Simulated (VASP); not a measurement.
# Si (P6_3/mmc) in VASP: further runs, part 2 of 2

VASP 6.6.1. The steps go on from the part before.

## 3. Single point, r2SCAN

This run uses another cell than the first one, of 20.93 Å³/atom, 1.020 times its volume.

File POSCAR:

```
Si
1.0
    3.8817378870      0.0000000000      0.0000000000
   -1.9408689435      3.3616831651      0.0000000000
    0.0000000000      0.0000000000      6.4159535038
Si
4
Direct
    0.3333333333      0.6666666667      0.0630100000
    0.6666666667      0.3333333333      0.5630100000
    0.3333333333      0.6666666667      0.4369900000
    0.6666666667      0.3333333333      0.9369900000
```

File INCAR.step1:

```
SYSTEM = Si
ALGO     = Normal         ! electronic algorithm
EDIFF    = 1E-4           ! SCF threshold, eV
ENCUT    = 520            ! plane-wave cutoff, eV
GGA      = PE             ! functional
ISMEAR   = -1             ! smearing method
LASPH    = .True.         ! aspherical terms in the spheres
LCHARG   = .False.        ! write CHGCAR
LREAL    = .False.        ! projectors in reciprocal space
LWAVE    = .True.         ! write WAVECAR
NBANDS   = 16             ! bands
NELM     = 100            ! most SCF steps
PREC     = Accurate       ! precision mode
SIGMA    = 0.15           ! smearing width, eV
```

File INCAR.step2:

```
SYSTEM = Si
ALGO     = Normal         ! electronic algorithm
EDIFF    = 1E-6           ! SCF threshold, eV
ENCUT    = 520            ! plane-wave cutoff, eV
ISIF     = 2              ! what is computed and relaxed
ISMEAR   = -1             ! smearing method
ISTART   = 1            
LASPH    = .True.         ! aspherical terms in the spheres
LCHARG   = .True.         ! write CHGCAR
LELF     = .True.         ! ELF
LMIXTAU  = .True.       
LREAL    = .False.        ! projectors in reciprocal space
LVHAR    = .True.       
LWAVE    = .False.        ! write WAVECAR
METAGGA  = R2SCAN         ! meta-GGA
NBANDS   = 16             ! bands
NELM     = 100            ! most SCF steps
PREC     = Accurate       ! precision mode
SIGMA    = 0.15           ! smearing width, eV
```

File KPOINTS:

```
k-points
0
Gamma
  7 7 4
  0 0 0
```

Potentials or basis: VASP PAW PBE potentials, release 64 (Si).

The run is started by

```bash
> cat potpaw_PBE.64/Si/POTCAR > POTCAR
> cp INCAR.step1 INCAR
> mpirun -np 1 vasp_std > vasp.out
> cp INCAR.step2 INCAR
> mpirun -np 1 vasp_std > vasp.out
```

OUTCAR:

```text
SYSTEM = Si
   EDIFF = 1E-6
   ENCUT = 520
   ISIF = 2
   ISMEAR = -1
   ISTART = 1
   LASPH = .True.
   LREAL = .False.
   METAGGA = R2SCAN
   NELM = 100
   PREC = Accurate

 ion  position               nearest neighbor table
   1  0.333  0.667  0.063-   4 2.38   4 2.38   4 2.38   3 2.40
   2  0.667  0.333  0.563-   3 2.38   3 2.38   3 2.38   4 2.40
   3  0.333  0.667  0.437-   2 2.38   2 2.38   2 2.38   1 2.40
   4  0.667  0.333  0.937-   1 2.38   1 2.38   1 2.38   2 2.40

  LATTYP: Found a hexagonal cell.
 ALAT       =     3.8817378870
 C/A-ratio  =     1.6528559348

  Lattice vectors:

 A1 = (   3.8817378870,   0.0000000000,   0.0000000000)
 A2 = (  -1.9408689435,   3.3616831651,   0.0000000000)
 A3 = (   0.0000000000,   0.0000000000,   6.4159535038)

Analysis of symmetry for initial positions (statically):
=====================================================================
 Subroutine PRICEL returns:
 Original cell was already a primitive cell.

 Routine SETGRP: Setting up the symmetry group for a
 hexagonal supercell.

 Subroutine GETGRP returns: Found 24 space group operations
 (whereof 12 operations were pure point group operations)
 out of a pool of 24 trial point group operations.

The static configuration has the point symmetry D_3d.
 The point group associated with its full space group is D_6h.

Analysis of symmetry for dynamics (positions and initial velocities):
=====================================================================
 Subroutine PRICEL returns:
 Original cell was already a primitive cell.

 Routine SETGRP: Setting up the symmetry group for a
 hexagonal supercell.

 Subroutine GETGRP returns: Found 24 space group operations
 (whereof 12 operations were pure point group operations)
 out of a pool of 24 trial point group operations.

The dynamic configuration has the point symmetry D_3d.
 The point group associated with its full space group is D_6h.

 Subroutine INISYM returns: Found 24 space group operations
 (whereof 12 operations are pure point group operations),
 and found     1 'primitive' translations
[... 120 lines left out ...]
  Fermi-wavevector in a.u.,A,eV,Ry     =   0.942975  1.781964 12.098321  0.889202
  Thomas-Fermi vector in A             =   2.070637
   LORBIT       =      0    0 simple, 1 ext, 2 COOP (PROOUT), +10 PAW based schemes
   METAGGA = R2SCAN    functional components
   LHFCALC =     F    Hartree Fock is set to
   AEXX    =    0.0000 exact exchange contribution
   IVDW    =     0    specifies the selected vdW correction
   LEPSILON=     F    determine dielectric tensor
   LRPA    =     F    only Hartree local field effects (RPA)
 non-spin polarized calculation
  energy-cutoff  :      520.00
  volume of cell :       83.72
 maximum number of plane-waves:      2276
 NGX is ok and might be reduce to    30
   NGX = 15   NGY = 15   NGZ = 23

 number of electron      16.0000002 magnetization

 Free energy of the ion-electron system (eV)
  ---------------------------------------------------
  ext. energy  EPLUGINS =         0.00000000
  ---------------------------------------------------
  free energy    TOTEN  =       -35.00465396 eV

  energy without entropy =      -34.99751802  energy(sigma->0) =      -35.00108599

 E-fermi :   5.7976     XC(G=0):  -9.6744

 val. band max:        5.5438543359   @ k =   0.0000   0.0000   0.0000
 cond. band min:       6.2969710375   @ k =   0.4286  -0.0000   0.0000
 fundamental gap:      0.7531167016
 Fermi energy:         5.7976101701

 k-point     1 :       0.0000    0.0000    0.0000
  band No.  band energies     occupation
      1      -6.9341      2.00000
      2      -4.6308      2.00000
      3      -1.7760      2.00000
      4       3.9956      1.99999
      5       3.9956      1.99999
      6       5.1967      1.96423
[... 433 lines left out ...]
      3      -1.7790      2.00000
      4      -1.7790      2.00000
      5       1.2817      2.00000
      6       1.2817      2.00000
[... 8 lines left out ...]
     15      11.7053      0.00000
     16      11.7053      0.00000

------------------------ aborting loop because EDIFF is reached ----------------------------------------

  FORCE on cell =-STRESS in cart. coord.  units (eV):
  Direction    XX          YY          ZZ          XY          YZ          ZX
  --------------------------------------------------------------------------------------
  -------------------------------------------------------------------------------------
  Total       -1.8599486     -1.8599481     -1.8538996     -0.0000000      0.0000000      0.0000000
  in kB      -35.5932243    -35.5932146    -35.4774670     -0.0000000      0.0000000      0.0000000
  external PRESSURE =     -35.5546353 kB  Pullay stress =       0.0000000 kB

 VOLUME and BASIS-vectors are now :
 -----------------------------------------------------------------------------
  energy-cutoff  :      520.00
  volume of cell :       83.72
      direct lattice vectors                 reciprocal lattice vectors
     3.881737887  0.000000000  0.000000000     0.257616570  0.148735016  0.000000000
    -1.940868943  3.361683165  0.000000000     0.000000000  0.297470032  0.000000000
     0.000000000  0.000000000  6.415953504     0.000000000  0.000000000  0.155861479

 POSITION                                       TOTAL-FORCE (eV/Angst)
 -----------------------------------------------------------------------------------
     -0.00000      2.24112      0.40427        -0.000000     -0.000000     -0.017849
      1.94087      1.12056      3.61225        -0.000000      0.000000     -0.017849
     -0.00000      2.24112      2.80371         0.000000     -0.000000      0.017849
      1.94087      1.12056      6.01168        -0.000000      0.000000      0.017849
 -----------------------------------------------------------------------------------
    total drift:                               -0.000000      0.000000     -0.000000

  FREE ENERGIE OF THE ION-ELECTRON SYSTEM (eV)
  ---------------------------------------------------
  free  energy   TOTEN  =       -35.0046539586 eV

  energy  without entropy=      -34.9975180186  energy(sigma->0) =      -35.00108599
```

OUTCAR.step1:

```text
SYSTEM = Si
   EDIFF = 1E-4
   ENCUT = 520
   GGA = PE
   ISMEAR = -1
   LASPH = .True.
   LREAL = .False.
   NELM = 100
[... 682 lines left out ...]
      1.94087      1.12056      3.61225         0.000000      0.000000     -0.017078
     -0.00000      2.24112      2.80371         0.000000      0.000000      0.017078
      1.94087      1.12056      6.01168        -0.000000      0.000000      0.017078
 -----------------------------------------------------------------------------------
    total drift:                               -0.000000      0.000000     -0.000000

  FREE ENERGIE OF THE ION-ELECTRON SYSTEM (eV)
  ---------------------------------------------------
  free  energy   TOTEN  =       -21.6360180635 eV

  energy  without entropy=      -21.6238846455  energy(sigma->0) =      -21.62995135
```

Wall time 66 s (1 thread of AMD EPYC 9R45 (Zen 5), shared host); peak memory 0.17 GiB.

Results:

```yaml
Free_energy: -35.0047 eV
Pressure: -3.6 GPa
Largest_force: 0.018 eV/Å
Band_gap_on_the_k_mesh: 0.75 eV, indirect (least direct gap 1.26 eV)
```

Forces in eV/Å, atoms in the order of the input:
```
Si   0.000  0.000 -0.018
Si   0.000  0.000 -0.018
Si   0.000  0.000  0.018
Si   0.000  0.000  0.018
```

Caveat: the PAW data sets were made with another functional, which shifts forces and pressure a little. A k mesh can miss the band edges.

## 4. Single point, r2SCAN

This run uses another cell than the first one, of 21.33 Å³/atom, 1.039 times its volume.

File POSCAR:

```
Si
1.0
    3.9064629988      0.0000000000      0.0000000000
   -1.9532314994      3.3830957371      0.0000000000
    0.0000000000      0.0000000000      6.4568205515
Si
4
Direct
    0.3333333333      0.6666666667      0.0630100000
    0.6666666667      0.3333333333      0.5630100000
    0.3333333333      0.6666666667      0.4369900000
    0.6666666667      0.3333333333      0.9369900000
```

File INCAR.step1:

```
PREC = Accurate
ENCUT = 520
ISMEAR = -1
SIGMA = 0.15
LREAL = F
LASPH = T
NELM = 60
NBANDS = 16
GGA = PE
ALGO = Normal
EDIFF = 1E-4
LWAVE = T
LCHARG = F
```

File INCAR.step2:

```
PREC = Accurate
ENCUT = 520
EDIFF = 1E-7
ISMEAR = -1
SIGMA = 0.15
LREAL = F
LASPH = T
NELM = 60
ALGO = Normal
ISIF = 2
LWAVE = F
LCHARG = F
METAGGA = R2SCAN
LMIXTAU = T
NBANDS = 16
ISTART = 1
```

File KPOINTS:

```
regular mesh
0
Gamma
  7 7 4
```

The run is started by

```bash
> cat potpaw_PBE.64/Si/POTCAR > POTCAR
> cp INCAR.step1 INCAR
> mpirun -np 1 vasp_std > vasp.out
> cp INCAR.step2 INCAR
> mpirun -np 1 vasp_std > vasp.out
```

It took 80 s on 1 thread of AMD EPYC 9R45 (Zen 5), shared host; peak memory 0.17 GiB.

The run converged. Its results:

```yaml
Free_energy: -34.9613 eV
Pressure: -5.0 GPa
Largest_force: 0.025 eV/Å
Band_gap_on_the_k_mesh: 0.79 eV, indirect (least direct gap 1.20 eV)
```

Forces on the atoms (eV/Å):
```
Si   0.000  0.000 -0.025
Si   0.000  0.000 -0.025
Si   0.000  0.000  0.025
Si   0.000  0.000  0.025
```

Levels at points of the mesh, in eV from the valence-band top:
```csv
k point,band 4,band 5,band 6,band 7,band 8,band 9,band 10,band 11,band 12,band 13
"(0.00, 0.00, 0.00)",-1.52,-1.52,-0.34,0.00,0.00,1.20,2.20,2.20,2.47,3.45
"(0.00, 0.00, 0.50)",-4.25,-0.92,-0.92,-0.92,-0.92,1.97,1.97,3.21,3.21,3.21
```

Caveat: the PAW data sets were made with another functional, which shifts forces and pressure a little.

## 5. Overview

```csv
cell,gap on the mesh (eV),pressure (GPa),largest force (eV/Å)
"a = 3.857, b = 3.857, c = 6.375 Å, angles 90.0, 90.0, 120.0°, 4 atoms",0.72,-1.9,0.01
"a = 3.882, b = 3.882, c = 6.416 Å, angles 90.0, 90.0, 120.0°, 4 atoms",0.75,-3.6,0.02
"a = 3.906, b = 3.906, c = 6.457 Å, angles 90.0, 90.0, 120.0°, 4 atoms",0.79,-5.0,0.02
```

Alike in all rows: task single point; level r2SCAN; potentials or basis VASP PAW PBE potentials, release 64 (Si); no spin polarisation; k mesh 7 × 7 × 4; cutoff (eV) 520; smearing fermi-dirac 0.15 eV.

Caveats: the PAW data sets were made with another functional, which shifts forces and pressure a little.

Total energies depend on the potentials used, so only differences within one code and one set of settings carry meaning.
